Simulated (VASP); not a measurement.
# SiO2 in VASP: further runs, part 2 of 2

VASP 6.6.1. The steps go on from the part before.

## (3) Single point, PBE

Input file INCAR:

```
SYSTEM = SiO2
PREC = Accurate
ENCUT = 520
EDIFF = 1E-7
ISMEAR = 0
SIGMA = 0.1
LREAL = .False.
LASPH = .True.
NELM = 100
ALGO = Normal
ISIF = 2
LWAVE = .False.
LCHARG = .True.
GGA = PE
LELF = .True.
LVHAR = .True.
NBANDS = 44
```

Input file KPOINTS:

```
regular mesh
0
Gamma
  4 4 2
  0 0 0
```

Input file POSCAR:

```
SiO2
1.0
    2.5155701627     -2.5158050562     -3.6871333860
    2.5149148837     -2.5139095575      3.6854545557
   -5.0278591435     -5.0270588003     -0.0008128595
Si O
4 8
Direct
   -0.0000201051     -0.0000207678     -0.0000081821
    0.5000469620      0.4999531803      0.4999788051
    0.4999829249      0.9999979741      0.7500023841
    1.0000395297      0.5000125350      0.2500249143
    0.4542705472      0.2038293039      0.5788148777
    0.9542615742      0.7038684197      0.0788655838
    0.7958042281      0.0460642431      0.8291256917
    0.2958892551      0.5460309753      0.3290969675
    0.2957722079      0.0462779106      0.9208529852
    0.7958765292      0.5462628075      0.4209157307
    0.4540463510      0.7038555363      0.6711503728
    0.9540299955      0.2038678822      0.1711798695
```

Potentials or basis: VASP PAW PBE potentials, release 64 (Si, O).

Run with:

```
$ cat potpaw_PBE.64/Si/POTCAR potpaw_PBE.64/O/POTCAR > POTCAR
$ mpirun -np 1 vasp_std > vasp.out
```

OUTCAR:

```text
SYSTEM = SiO2
   PREC = Accurate
   ENCUT = 520
   EDIFF = 1E-7
   ISMEAR = 0
   LREAL = .False.
   LASPH = .True.
   NELM = 100
   ISIF = 2
   GGA = PE

 ion  position               nearest neighbor table
   1  1.000  1.000  1.000-   7 1.63  12 1.63   9 1.63   6 1.63   4 3.12   4 3.12   3 3.12   3 3.12

   2  0.500  0.500  0.500-  11 1.63   8 1.63  10 1.63   5 1.63   3 3.12   3 3.12   4 3.12   4 3.12

   3  0.500  1.000  0.750-  11 1.63   9 1.63   7 1.63   5 1.63   2 3.12   2 3.12   1 3.12   1 3.12

   4  0.000  0.500  0.250-   8 1.63  12 1.63  10 1.63   6 1.63   1 3.12   1 3.12   2 3.12   2 3.12

   5  0.454  0.204  0.579-   2 1.63   3 1.63
   6  0.954  0.704  0.079-   1 1.63   4 1.63
   7  0.796  0.046  0.829-   1 1.63   3 1.63
   8  0.296  0.546  0.329-   4 1.63   2 1.63
   9  0.296  0.046  0.921-   3 1.63   1 1.63
  10  0.796  0.546  0.421-   2 1.63   4 1.63
  11  0.454  0.704  0.671-   3 1.63   2 1.63
  12  0.954  0.204  0.171-   1 1.63   4 1.63

  LATTYP: Found a triclinic cell.
 ALAT       =     5.1212413942
 B/A-ratio  =     1.0004804467
 C/A-ratio  =     1.3883158758
 COS(alpha) =     0.0000594204
 COS(beta)  =     0.0002763517
 COS(gamma) =     0.0357401499

  Lattice vectors:

 A1 = (  -2.5149148837,   2.5139095575,  -3.6854545557)
 A2 = (   2.5155701627,  -2.5158050562,  -3.6871333860)
 A3 = (  -5.0278591435,  -5.0270588003,  -0.0008128595)

Analysis of symmetry for initial positions (statically):
=====================================================================
 Subroutine PRICEL returns:
 Original cell was already a primitive cell.

 Routine SETGRP: Setting up the symmetry group for a
 triclinic supercell.

 Subroutine GETGRP returns: Found  1 space group operations
 (whereof  1 operations were pure point group operations)
 out of a pool of  2 trial point group operations.

The static configuration has the point symmetry C_1 .

[... 155 lines left out ...]
   IVDW    =     0    specifies the selected vdW correction
   LEPSILON=     F    determine dielectric tensor
   LRPA    =     F    only Hartree local field effects (RPA)
 non-spin polarized calculation
 Gauss-broadening in eV      SIGMA  =   0.10
  energy-cutoff  :      520.00
  volume of cell :      186.44
 maximum number of plane-waves:      5034
 NGX is ok and might be reduce to    40
   NGX = 19   NGY = 19   NGZ = 27

 number of electron      63.9999970 magnetization

 Free energy of the ion-electron system (eV)
  ---------------------------------------------------
  ext. energy  EPLUGINS =         0.00000000
  ---------------------------------------------------
  free energy    TOTEN  =       -94.98455541 eV

  energy without entropy =      -94.98455541  energy(sigma->0) =      -94.98455541

 E-fermi :  -0.1383     XC(G=0):  -8.0057

 val. band max:       -0.6414688280   @ k =   0.0000   0.0000   0.0000
 cond. band min:       5.0915771964   @ k =   0.0000   0.0000   0.0000
 fundamental gap:      5.7330460244
 Fermi energy:        -0.1382834889

 k-point     1 :       0.0000    0.0000    0.0000
  band No.  band energies     occupation
      1     -19.7427      2.00000
      2     -18.8694      2.00000
      3     -18.8688      2.00000
      4     -17.7506      2.00000
      5     -17.7503      2.00000
      6     -17.7443      2.00000
[... 929 lines left out ...]
     43      10.1215      0.00000
     44      10.1223      0.00000

------------------------ aborting loop because EDIFF is reached ----------------------------------------

  FORCE on cell =-STRESS in cart. coord.  units (eV):
  Direction    XX          YY          ZZ          XY          YZ          ZX
  --------------------------------------------------------------------------------------
  -------------------------------------------------------------------------------------
  Total        0.0738642      0.0972980      0.1631712      0.0201666     -0.0146378      0.0016273
  in kB        0.6347450      0.8361213      1.4021970      0.1732999     -0.1257885      0.0139842
  external PRESSURE =       0.9576878 kB  Pullay stress =       0.0000000 kB

 VOLUME and BASIS-vectors are now :
 -----------------------------------------------------------------------------
  energy-cutoff  :      520.00
  volume of cell :      186.44
      direct lattice vectors                 reciprocal lattice vectors
     2.515570163 -2.515805056 -3.687133386     0.099382028 -0.099375924 -0.135603199
     2.514914884 -2.513909557  3.685454556     0.099405366 -0.099443130  0.135671984
    -5.027859143 -5.027058800 -0.000812860    -0.099446203 -0.099461441  0.000016733

 POSITION                                       TOTAL-FORCE (eV/Angst)
 -----------------------------------------------------------------------------------
      0.00256    -10.05663     -0.00249         0.000644      0.000461     -0.000089
      0.00142     -5.02828     -0.00159        -0.000139      0.000532      0.000718
      0.00175     -7.54207      1.84133         0.000569     -0.001021      0.000584
      0.00050     -2.51398      1.84242        -0.000429      0.000081      0.000577
     -1.25484     -4.56500     -0.92422        -0.000017     -0.005813      0.000196
      3.77416     -4.56666     -0.92448         0.000152     -0.005008     -0.000034
     -2.05098     -6.28595     -2.76514        -0.006463      0.000026     -0.000374
      0.46290     -3.77146      0.92112        -0.005210     -0.000272     -0.000366
     -3.76950     -5.48963     -0.92074         0.000080      0.005039     -0.000709
      1.25958     -5.49149     -0.92162         0.000637      0.005447     -0.000465
     -0.46213     -6.28563      0.91935         0.004379      0.000379     -0.000208
      2.05197     -3.77319     -2.76643         0.005799      0.000150      0.000169
 -----------------------------------------------------------------------------------
    total drift:                               -0.000003      0.000000     -0.000606

  FREE ENERGIE OF THE ION-ELECTRON SYSTEM (eV)
  ---------------------------------------------------
  free  energy   TOTEN  =       -94.9845554073 eV

  energy  without entropy=      -94.9845554073  energy(sigma->0) =      -94.98455541
```

stdout:

```text
POSCAR found type information on POSCAR SiO
 POSCAR found :  2 types and      12 ions
 scaLAPACK will be used
 LDA part: xc-table for (Slater+PW92), standard interpolation
 POSCAR, INCAR and KPOINTS ok, starting setup
 FFT: planning ... GRIDC
 FFT: planning ... GRID_SOFT
 FFT: planning ... GRID
 WAVECAR not read
 entering main loop
```

Run time: 81 s. Hardware: 1 thread of Intel Xeon 6975P-C (Granite Rapids), shared host; peak memory 0.32 GiB.

Results:

| Quantity | Value |
| --- | --- |
| Free energy | -94.9846 eV |
| Pressure | 0.1 GPa |
| Largest force | 0.006 eV/Å |
| Band gap on the k mesh | 5.73 eV |

Forces in eV/Å, atoms in the order of the input:
```
Si   0.001  0.000  0.000
Si   0.000  0.001  0.001
Si   0.001 -0.001  0.001
Si   0.000  0.000  0.001
O    0.000 -0.006  0.000
O    0.000 -0.005  0.000
O   -0.006  0.000  0.000
O   -0.005  0.000  0.000
O    0.000  0.005 -0.001
O    0.001  0.005  0.000
O    0.004  0.000  0.000
O    0.006  0.000  0.000
```

Caveat: the k points lie up to 0.44 Å⁻¹ apart.
